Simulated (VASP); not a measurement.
Write the native input for VASP 6.6.1 that does the following.

```yaml
Task: single point
Functional: PBE
Potentials_or_basis: VASP PAW PBE potentials, release 64 (Si)
Cutoff: 520 eV
k_mesh: 6 × 6 × 8
Occupations: gaussian, width 0.1 eV
Spin: no spin polarisation
Dipole_correction: no
Further_INCAR_settings: ALGO = Normal; EDIFF = 1e-06; NBANDS = 31
```

The structure of Si lies in POSCAR:

```
Si
1.0
    6.4152519388      0.0000000000      0.0000000000
    0.0000000000      6.4152519388      0.0000000000
    0.0000000000      0.0000000000      5.2740784365
Si
10
Direct
    0.0458368199      0.7611412752      0.3374253529
    0.9541631801      0.2388587248      0.3374253529
    0.7388587248      0.5458368199      0.3374253529
    0.2611412752      0.4541631801      0.3374253529
    0.4541631801      0.2611412752      0.6625746471
    0.5458368199      0.7388587248      0.6625746471
    0.7611412752      0.0458368199      0.6625746471
    0.2388587248      0.9541631801      0.6625746471
    0.0000000000      0.0000000000      0.0000000000
    0.5000000000      0.5000000000      0.0000000000
```

The cell was generated, and may not be a known phase.

The input as run:

INCAR

```
ALGO     = Normal         # electronic algorithm
EDIFF    = 1E-6           # SCF threshold, eV
ENCUT    = 520            # plane-wave cutoff, eV
GGA      = PE             # functional
ISIF     = 2              # what is computed and relaxed
ISMEAR   = 0              # smearing method
LASPH    = True           # aspherical terms in the spheres
LCHARG   = True           # write CHGCAR
LELF     = True           # ELF
LREAL    = False          # projectors in reciprocal space
LVHAR    = True         
LWAVE    = False          # write WAVECAR
NBANDS   = 31             # bands
NELM     = 100            # most SCF steps
PREC     = Accurate       # precision mode
SIGMA    = 0.1            # smearing width, eV
```

KPOINTS

```
k-points
0
Gamma
  6 6 8
```

Potentials or basis: VASP PAW PBE potentials, release 64 (Si).

Launch:

```sh
$ cat potpaw_PBE.64/Si/POTCAR > POTCAR
$ mpirun -np 1 vasp_std > vasp.out
```

It gave:

```yaml
Pressure: -0.1 GPa
Largest_force: 0.005 eV/Å
Band_gap_on_the_k_mesh: zero (bands 20 and 21 overlap by 0.36 eV)
```

Caveat: semilocal functionals underestimate gaps, and a narrow one can read as zero.

It took 2.2 min on 1 thread of Intel(R) Xeon(R) 6975P-C (Granite Rapids), on a shared host, peak memory 0.42 GiB.
